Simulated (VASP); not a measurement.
# GaN (Cmm2) in VASP: a series of runs

The runs below take GaN through single point, with PBE.

All numbers are computed with VASP 6.6.1; they aren't measurements. Logs are shortened: lines on timing, memory, paths and dates and some standing lists are left out, and cuts for length are marked.

## (1) The cell of the first run

Symmetry: Cmm2, No. 35, orthorhombic system. Conventional cell: a = 6.374 Å, b = 6.374 Å, c = 4.507 Å, α = 90.00°, β = 90.00°, γ = 90.00°. Within 2.2 Å of Ga (site symmetry mm2) lie 2 N at 1.68 Å. Within 2.6 Å of Ga (site symmetry mm2) lie 4 N at 1.95 Å. Ga (site symmetry 2) has 4 N at 1.95 Å within 2.6 Å. Within 2.2 Å of N (site symmetry m) lie 4 Ga at 1.68 to 1.95 Å. Within 2.6 Å of N (site symmetry m) lie 4 Ga at 1.95 to 2.35 Å.

## (2) Single point, PBE (atom 1 (Ga) moved -0.600 Å along Cartesian [0 0 1])

Input file INCAR:

```
SYSTEM = GaN
PREC = Accurate ; ENCUT = 520
EDIFF = 1E-7 ; ISMEAR = 0
SIGMA = 0.05 ; LREAL = .False.
LASPH = .True. ; NELM = 80
ALGO = Normal ; ISIF = 2
LWAVE = .False. ; LCHARG = .False.
GGA = PE ; NBANDS = 46
```

Input file KPOINTS:

```
regular mesh
0
Gamma
  6 6 6
  0 0 0
```

Input file POSCAR:

```
GaN
1.0
    4.5070012150      0.0000000000      0.0000000000
    0.0000000000     -4.5070012150      0.0000000000
    0.0000000000      0.0000000000     -4.5070012150
Ga N
4 4
Direct
    0.0000000000      0.5000000000      0.6331262122
    0.5000000000      0.0000000000      0.5000000000
    0.5000000000      0.5000000000      0.0000000000
    0.0000000000      0.0000000000      0.0000000000
    0.7500000000      0.7500000000      0.7500000000
    0.2500000000      0.2500000000      0.7500000000
    0.2500000000      0.7500000000      0.2500000000
    0.7500000000      0.2500000000      0.2500000000
```

Potentials or basis: VASP PAW PBE potentials, release 64 (Ga_d, N).

On the command line:

```
$ cat potpaw_PBE.64/Ga_d/POTCAR potpaw_PBE.64/N/POTCAR > POTCAR
$ mpirun -np 1 vasp_std > vasp.out
```

OUTCAR:

```text
SYSTEM = GaN
   PREC = Accurate
   ENCUT = 520
   EDIFF = 1E-7
   ISMEAR = 0
   LREAL = .False.
   LASPH = .True.
   NELM = 80
   ISIF = 2
   GGA = PE

 ion  position               nearest neighbor table
   1  0.000  0.500  0.633-   5 1.68   6 1.68   3 2.80   4 2.80   4 2.80   3 2.80
   2  0.500  0.000  0.500-   5 1.95   6 1.95   7 1.95   8 1.95
   3  0.500  0.500  0.000-   5 1.95   6 1.95   7 1.95   8 1.95   1 2.80   1 2.80
   4  0.000  0.000  0.000-   5 1.95   6 1.95   7 1.95   8 1.95   1 2.80   1 2.80
   5  0.750  0.750  0.750-   1 1.68   2 1.95   3 1.95   4 1.95
   6  0.250  0.250  0.750-   1 1.68   2 1.95   3 1.95   4 1.95
   7  0.250  0.750  0.250-   2 1.95   3 1.95   4 1.95
   8  0.750  0.250  0.250-   2 1.95   3 1.95   4 1.95

  LATTYP: Found a simple cubic cell.
 ALAT       =     4.5070012150

  Lattice vectors:

 A1 = (   4.5070012150,   0.0000000000,   0.0000000000)
 A2 = (   0.0000000000,  -4.5070012150,   0.0000000000)
 A3 = (   0.0000000000,   0.0000000000,  -4.5070012150)

Analysis of symmetry for initial positions (statically):
=====================================================================
 Subroutine PRICEL returns:
 Original cell was already a primitive cell.

 Routine SETGRP: Setting up the symmetry group for a
 simple cubic supercell.

 Subroutine GETGRP returns: Found  4 space group operations
 (whereof  2 operations were pure point group operations)
 out of a pool of 48 trial point group operations.

The static configuration has the point symmetry C_2 .
 The point group associated with its full space group is C_2v.

Analysis of symmetry for dynamics (positions and initial velocities):
=====================================================================
 Subroutine PRICEL returns:
 Original cell was already a primitive cell.

 Routine SETGRP: Setting up the symmetry group for a
 simple cubic supercell.

 Subroutine GETGRP returns: Found  4 space group operations
 (whereof  2 operations were pure point group operations)
 out of a pool of 48 trial point group operations.

The dynamic configuration has the point symmetry C_2 .
 The point group associated with its full space group is C_2v.

 Subroutine INISYM returns: Found  4 space group operations
 (whereof  2 operations are pure point group operations),
 and found     1 'primitive' translations

----------------------------------------------------------------------------------------

                                     Primitive cell

  volume of cell :      91.5510

  direct lattice vectors                    reciprocal lattice vectors
     4.507001215  0.000000000  0.000000000     0.221877020  0.000000000  0.000000000
     0.000000000 -4.507001215  0.000000000     0.000000000 -0.221877020  0.000000000
     0.000000000  0.000000000 -4.507001215     0.000000000  0.000000000 -0.221877020

  length of vectors
     4.507001215  4.507001215  4.507001215     0.221877020  0.221877020  0.221877020

  position of ions in fractional coordinates (direct lattice)
     0.000000000  0.500000000  0.633126212
     0.500000000  0.000000000  0.500000000
     0.500000000  0.500000000  0.000000000
     0.000000000  0.000000000  0.000000000
     0.750000000  0.750000000  0.750000000
     0.250000000  0.250000000  0.750000000
     0.250000000  0.750000000  0.250000000
     0.750000000  0.250000000  0.250000000

  ion indices of the primitive-cell ions
   primitive index   ion index
                 1           1
                 2           2
                 3           3
                 4           4
                 5           5
                 6           6
                 7           7
                 8           8

----------------------------------------------------------------------------------------

 KPOINTS: regular mesh

Automatic generation of k-mesh.
 Grid dimensions read from file:
 generate k-points for:    6    6    6

 Generating k-lattice:

  Cartesian coordinates                     Fractional coordinates (reciprocal lattice)
     0.036979503  0.000000000  0.000000000     0.166666667  0.000000000  0.000000000
     0.000000000 -0.036979503  0.000000000     0.000000000  0.166666667  0.000000000
     0.000000000  0.000000000 -0.036979503     0.000000000  0.000000000  0.166666667

  Length of vectors
     0.036979503  0.036979503  0.036979503

  Shift w.r.t. Gamma in fractional coordinates (k-lattice)
     0.000000000  0.000000000  0.000000000

 Subroutine IBZKPT returns following result:
 ===========================================

 Found     52 irreducible k-points:

 Following reciprocal coordinates:
            Coordinates               Weight
  0.000000  0.000000  0.000000      1.000000
  0.166667  0.000000  0.000000      4.000000
  0.000000  0.000000  0.166667      2.000000
  0.333333  0.000000  0.000000      4.000000
  0.000000  0.000000  0.333333      2.000000
  0.500000  0.000000  0.000000      2.000000
[... 16 lines left out ...]
[... 28 lines left out ...]
   ISYM   =      2    0-nonsym 1-usesym 2-fastsym
   POTIM  = 0.5000    time-step for ionic-motion
   TEBEG  =    0.0;   TEEND  =   0.0 temperature during run
   PSTRESS=    0.0 pullay stress
   NELECT =      72.0000    total number of electrons
   NUPDOWN=      -1.0000    fix difference up-down
   EMIN   =  10.00;   EMAX   =-10.00  energy-range for DOS
   EFERMI =   0.00;   METHOD = LEGACY
   ISMEAR =     0;   SIGMA  =   0.05  broadening in eV -4-tet -1-fermi 0-gaus
   EFERMI_NEDOS =   21; number of points for ismear=-14 and -15
   IALGO  =     38    algorithm
   IMIX   =      4    mixing-type and parameters
     AMIX     =   0.40;   BMIX     =  1.00
     AMIX_MAG =   1.60;   BMIX_MAG =  1.00
  volume/ion in A,a.u.               =      11.44        77.23
  Fermi-wavevector in a.u.,A,eV,Ry     =   1.511117  2.855596 31.068543  2.283473
  Thomas-Fermi vector in A             =   2.621216
   LORBIT       =      0    0 simple, 1 ext, 2 COOP (PROOUT), +10 PAW based schemes
   GGA     = PE    functional components
   LHFCALC =     F    Hartree Fock is set to
   AEXX    =    0.0000 exact exchange contribution
   IVDW    =     0    specifies the selected vdW correction
   LEPSILON=     F    determine dielectric tensor
   LRPA    =     F    only Hartree local field effects (RPA)
 non-spin polarized calculation
 Gauss-broadening in eV      SIGMA  =   0.05
  energy-cutoff  :      520.00
  volume of cell :       91.55
 maximum number of plane-waves:      2517
 NGX is ok and might be reduce to    36
   NGX = 17   NGY = 17   NGZ = 17

 number of electron      72.0000031 magnetization

 Free energy of the ion-electron system (eV)
  ---------------------------------------------------
  ext. energy  EPLUGINS =         0.00000000
  ---------------------------------------------------
  free energy    TOTEN  =       -45.81706376 eV

  energy without entropy =      -45.81706376  energy(sigma->0) =      -45.81706376

 E-fermi :   6.0341     XC(G=0): -11.6545

 val. band max:        5.7529596336   @ k =   0.0000   0.0000   0.0000
 cond. band min:       6.6311168881   @ k =   0.0000   0.0000   0.0000
 fundamental gap:      0.8781572544
 Fermi energy:         6.0340843558

 k-point     1 :       0.0000    0.0000    0.0000
  band No.  band energies     occupation
      1     -11.8294      2.00000
      2     -10.6009      2.00000
      3      -9.4545      2.00000
      4      -9.1715      2.00000
      5      -8.8241      2.00000
      6      -8.7622      2.00000
[... 38 lines left out ...]
     45      15.7889      0.00000
     46      15.9535      0.00000

 k-point     2 :       0.1667    0.0000    0.0000
  band No.  band energies     occupation
      1     -11.7617      2.00000
      2     -10.6490      2.00000
      3      -9.4081      2.00000
      4      -9.1689      2.00000
      5      -8.8205      2.00000
      6      -8.7580      2.00000
[... 38 lines left out ...]
     45      15.7580      0.00000
     46      16.0548      0.00000

 k-point     3 :       0.0000    0.0000    0.1667
  band No.  band energies     occupation
      1     -11.7960      2.00000
      2     -10.6017      2.00000
      3      -9.4136      2.00000
      4      -9.1646      2.00000
      5      -8.8209      2.00000
      6      -8.7581      2.00000
[... 1018 lines left out ...]
     45      14.1896      0.00000
     46      14.6726      0.00000

 k-point    24 :       0.5000    0.5000    0.0000
  band No.  band energies     occupation
      1     -11.4314      2.00000
      2     -10.8281      2.00000
      3      -9.1763      2.00000
      4      -9.1750      2.00000
      5      -8.8057      2.00000
      6      -8.7663      2.00000
[... 38 lines left out ...]
     45      14.0234      0.00000
     46      14.8682      0.00000

 [... further k-points ...]
[... 5 lines left out ...]
  --------------------------------------------------------------------------------------
  -------------------------------------------------------------------------------------
  Total       11.3446007     11.3446007      1.7430522      6.1950033      0.0000000      0.0000000
  in kB      198.5348582    198.5348582     30.5040807    108.4149313      0.0000000      0.0000000
  external PRESSURE =     142.5245990 kB  Pullay stress =       0.0000000 kB

 VOLUME and BASIS-vectors are now :
 -----------------------------------------------------------------------------
  energy-cutoff  :      520.00
  volume of cell :       91.55
      direct lattice vectors                 reciprocal lattice vectors
     4.507001215  0.000000000  0.000000000     0.221877020  0.000000000  0.000000000
     0.000000000 -4.507001215  0.000000000     0.000000000 -0.221877020  0.000000000
     0.000000000  0.000000000 -4.507001215     0.000000000  0.000000000 -0.221877020

 POSITION                                       TOTAL-FORCE (eV/Angst)
 -----------------------------------------------------------------------------------
      0.00000     -2.25350     -2.85350         0.000000      0.000000      7.735305
      2.25350      0.00000     -2.25350         0.000000      0.000000      1.766816
      2.25350     -2.25350      0.00000         0.000000      0.000000     -2.508809
      0.00000      0.00000      0.00000         0.000000      0.000000     -2.508809
      3.38025     -3.38025     -3.38025        -3.105576     -3.105576     -1.737620
      1.12675     -1.12675     -3.38025         3.105576      3.105576     -1.737620
      1.12675     -3.38025     -1.12675        -0.263623      0.263623     -0.504632
      3.38025     -1.12675     -1.12675         0.263623     -0.263623     -0.504632
 -----------------------------------------------------------------------------------
    total drift:                               -0.000000     -0.000000     -0.000351

  FREE ENERGIE OF THE ION-ELECTRON SYSTEM (eV)
  ---------------------------------------------------
  free  energy   TOTEN  =       -45.8170637558 eV

  energy  without entropy=      -45.8170637558  energy(sigma->0) =      -45.81706376
```

Wall time 3.8 min (1 thread of Intel Xeon Platinum 8375C at 2.90GHz (Ice Lake), shared host); peak memory 0.3 GiB.

What came out:

| Item | Value |
| --- | --- |
| Free energy | -45.8171 eV |
| Pressure | 14.3 GPa |
| Largest force | 7.735 eV/Å |
| Band gap on the k mesh | 0.88 eV, direct |

Forces in eV/Å, atoms in the order of the input:
```
Ga   0.000  0.000  7.735
Ga   0.000  0.000  1.767
Ga   0.000  0.000 -2.509
Ga   0.000  0.000 -2.509
N   -3.106 -3.106 -1.738
N    3.106  3.106 -1.738
N   -0.264  0.264 -0.505
N    0.264 -0.264 -0.505
```

Levels at points of the mesh, in eV from the valence-band top:
```
           k point  band 33  band 34  band 35  band 36  band 37  band 38  band 39  band 40
(0.00, 0.00, 0.00)    -2.52    -0.58    -0.34     0.00     0.88     1.37     3.22     3.91
(0.50, 0.00, 0.00)    -1.96    -1.93    -1.45    -1.26     3.39     3.65     5.92     6.09
(0.00, 0.00, 0.50)    -3.11    -2.92    -1.25    -0.74     3.41     4.55     4.81     6.25
(0.50, 0.50, 0.00)    -2.95    -2.22    -0.91    -0.27     5.29     5.35     5.51     5.58
(0.00, 0.50, 0.50)    -1.77    -1.60    -1.16    -0.79     5.30     5.37     5.84     6.02
(0.50, 0.50, 0.50)    -1.30    -0.84    -0.83    -0.11     3.44     3.93     4.31     4.32
```

Caveat: the cell differs from its parent crystal (atom 1 (Ga) moved -0.600 Å along Cartesian [0 0 1]); forces of over 1 eV/Å act on the atoms, so gaps and moduli don't describe the material at rest.

## (3) Single point, PBE (atom 1 (Ga) moved +0.480 Å along Cartesian [0 0 1])

Input file INCAR:

```
SYSTEM = GaN
PREC = Accurate ; ENCUT = 520
EDIFF = 1E-7 ; ISMEAR = 0
SIGMA = 0.05 ; LREAL = .FALSE.
LASPH = .TRUE. ; NELM = 80
ALGO = Normal ; ISIF = 2
LWAVE = .FALSE. ; LCHARG = .FALSE.
GGA = PE ; NBANDS = 46
```

Input file KPOINTS:

```
regular mesh
0
G
  6 6 6
  0 0 0
```

Changes to POSCAR since step 2:

```diff
@@ -8,3 +8,3 @@
 Direct
-    0.0000000000      0.5000000000      0.6331262122
+    0.0000000000      0.5000000000      0.3934990303
     0.5000000000      0.0000000000      0.5000000000
```

Potentials or basis: VASP PAW PBE potentials, release 64 (Ga_d, N).

On the command line:

```
$ cat potpaw_PBE.64/Ga_d/POTCAR potpaw_PBE.64/N/POTCAR > POTCAR
$ mpirun -np 1 vasp_std > vasp.out
```

Run time: 3.6 min. Hardware: 1 thread of Intel Xeon Platinum 8375C at 2.90GHz (Ice Lake), shared host; peak memory 0.31 GiB.

It converged, with:

```yaml
Free_energy: -46.7074 eV
Pressure: 11.3 GPa
Largest_force: 7.010 eV/Å
Band_gap_on_the_k_mesh: 1.09 eV, direct
```

Forces in eV/Å, atoms in the order of the input:
```
Ga   0.000  0.000 -7.010
Ga   0.000  0.000 -1.462
Ga   0.000  0.000  2.047
Ga   0.000  0.000  2.047
N    0.320  0.320  0.615
N   -0.320 -0.320  0.615
N    2.277 -2.277  1.575
N   -2.277  2.277  1.575
```

Stress tensor (GPa, compression positive):
```
15.09 -8.34  0.00
-8.34 15.09  0.00
 0.00  0.00  3.85
```

Levels at points of the mesh, in eV from the valence-band top:
```
           k point  band 34  band 35  band 36  band 37  band 38  band 39
(0.00, 0.00, 0.00)    -0.47    -0.26     0.00     1.09     1.75     3.23
(0.50, 0.00, 0.00)    -1.83    -1.50    -1.37     3.69     3.87     6.00
(0.00, 0.00, 0.50)    -2.63    -1.25    -0.84     3.62     4.83     4.89
(0.50, 0.50, 0.00)    -1.98    -0.90    -0.38     5.62     5.62     5.75
(0.00, 0.50, 0.50)    -1.46    -1.16    -0.83     5.57     5.75     6.06
(0.50, 0.50, 0.50)    -0.86    -0.83    -0.23     3.76     4.11     4.37
```

Caveat: the cell differs from its parent crystal (atom 1 (Ga) moved +0.480 Å along Cartesian [0 0 1]); forces of over 1 eV/Å act on the atoms, so gaps and moduli don't describe the material at rest.

## (4) Single point, PBE (atom 1 (Ga) moved -0.360 Å along Cartesian [0 0 1])

Input file INCAR:

```
PREC     = Accurate       # precision mode
ENCUT    = 520            # plane-wave cutoff, eV
EDIFF    = 1E-6           # SCF threshold, eV
ISMEAR   = 0              # smearing method
SIGMA    = 0.05           # smearing width, eV
LREAL    = F              # projectors in reciprocal space
LASPH    = T              # aspherical terms in the spheres
NELM     = 100            # most SCF steps
ALGO     = Normal         # electronic algorithm
ISIF     = 2              # what is computed and relaxed
LWAVE    = F              # write WAVECAR
LCHARG   = F              # write CHGCAR
GGA      = PE             # functional
NBANDS   = 46             # bands
```

Input file KPOINTS:

```
Automatic mesh
0
Gamma
  6 6 6
```

Changes to POSCAR since step 3:

```diff
@@ -8,3 +8,3 @@
 Direct
-    0.0000000000      0.5000000000      0.3934990303
+    0.0000000000      0.5000000000      0.5798757273
     0.5000000000      0.0000000000      0.5000000000
```

On the command line:

```
$ cat potpaw_PBE.64/Ga_d/POTCAR potpaw_PBE.64/N/POTCAR > POTCAR
$ mpirun -np 1 vasp_std > vasp.out
```

It took 3.4 min on 1 thread of Intel Xeon Platinum 8375C at 2.90GHz (Ice Lake), shared host; peak memory 0.3 GiB.

Results (log left out):

* Free energy: -47.4783 eV
* Pressure: 8.8 GPa
* Largest force: 5.757 eV/Å
* Band gap on the k mesh: 1.30 eV, direct

Forces on the atoms (eV/Å):
```
Ga   0.000  0.000  5.757
Ga   0.000  0.000  1.124
Ga   0.000  0.000 -1.555
Ga   0.000  0.000 -1.555
N   -1.510 -1.510 -1.256
N    1.510  1.510 -1.256
N   -0.349  0.349 -0.629
N    0.349 -0.349 -0.629
```

Stress tensor (GPa, compression positive):
```
10.97  5.94  0.00
 5.94 10.97  0.00
 0.00  0.00  4.48
```

Levels at points of the mesh, in eV from the valence-band top:
```
           k point  band 32  band 33  band 34  band 35  band 36  band 37  band 38  band 39  band 40  band 41
(0.00, 0.00, 0.00)    -2.70    -2.55    -0.35    -0.19     0.00     1.30     2.16     3.24     3.83     5.98
(0.50, 0.00, 0.00)    -3.15    -1.73    -1.73    -1.54    -1.45     3.99     4.10     6.07     6.12     6.91
(0.00, 0.00, 0.50)    -3.39    -2.60    -2.32    -1.27    -0.96     3.86     4.81     5.25     6.37     6.74
(0.50, 0.50, 0.00)    -3.24    -2.14    -1.73    -0.90    -0.50     5.90     5.94     5.98     6.00     6.95
(0.00, 0.50, 0.50)    -2.90    -1.51    -1.34    -1.15    -0.88     5.83     6.05     6.23     6.30     6.37
(0.50, 0.50, 0.50)    -1.36    -1.11    -0.90    -0.83    -0.37     4.04     4.28     4.44     4.48     7.60
```

Caveat: the cell differs from its parent crystal (atom 1 (Ga) moved -0.360 Å along Cartesian [0 0 1]); forces of over 1 eV/Å act on the atoms, so gaps and moduli don't describe the material at rest.

## (5) Single point, PBE (atom 1 (Ga) moved +0.240 Å along Cartesian [0 0 1])

Input file INCAR:

```
ALGO = Normal
EDIFF = 1E-6
ENCUT = 520
GGA = PE
ISIF = 2
ISMEAR = 0
LASPH = True
LCHARG = False
LREAL = False
LWAVE = False
NBANDS = 46
NELM = 100
PREC = Accurate
SIGMA = 0.05
```

Input file KPOINTS:

```
k-points
0
Gamma
  6 6 6
```

Changes to POSCAR since step 4:

```diff
@@ -8,3 +8,3 @@
 Direct
-    0.0000000000      0.5000000000      0.5798757273
+    0.0000000000      0.5000000000      0.4467495151
     0.5000000000      0.0000000000      0.5000000000
```

On the command line:

```
$ cat potpaw_PBE.64/Ga_d/POTCAR potpaw_PBE.64/N/POTCAR > POTCAR
$ mpirun -np 1 vasp_std > vasp.out
```

Wall time 3.4 min (1 thread of Intel Xeon Platinum 8375C at 2.90GHz (Ice Lake), shared host); peak memory 0.3 GiB.

The run converged. Its results:

- Free energy: -48.0720 eV
- Pressure: 6.8 GPa
- Largest force: 4.079 eV/Å
- Band gap on the k mesh: 1.48 eV, direct

Forces in eV/Å, atoms in the order of the input:
```
Ga   0.000  0.000 -4.079
Ga   0.000  0.000 -0.762
Ga   0.000  0.000  1.046
Ga   0.000  0.000  1.046
N    0.324  0.324  0.533
N   -0.324 -0.324  0.533
N    0.859 -0.859  0.842
N   -0.859  0.859  0.842
```

Stress tensor (GPa, compression positive):
```
 7.78 -3.76  0.00
-3.76  7.78  0.00
 0.00  0.00  4.85
```

Levels at points of the mesh, in eV from the valence-band top:
```
           k point  band 34  band 35  band 36  band 37  band 38  band 39
(0.00, 0.00, 0.00)    -0.24    -0.12     0.00     1.48     2.57     3.26
(0.50, 0.00, 0.00)    -1.64    -1.55    -1.51     4.26     4.31     6.12
(0.00, 0.00, 0.50)    -2.02    -1.31    -1.11     4.10     4.76     5.61
(0.50, 0.50, 0.00)    -1.48    -0.91    -0.65     6.15     6.18     6.20
(0.00, 0.50, 0.50)    -1.22    -1.11    -0.93     6.07     6.24     6.31
(0.50, 0.50, 0.50)    -0.93    -0.85    -0.54     4.28     4.42     4.52
```

Caveat: the cell differs from its parent crystal (atom 1 (Ga) moved +0.240 Å along Cartesian [0 0 1]); forces of over 1 eV/Å act on the atoms, so gaps and moduli don't describe the material at rest.
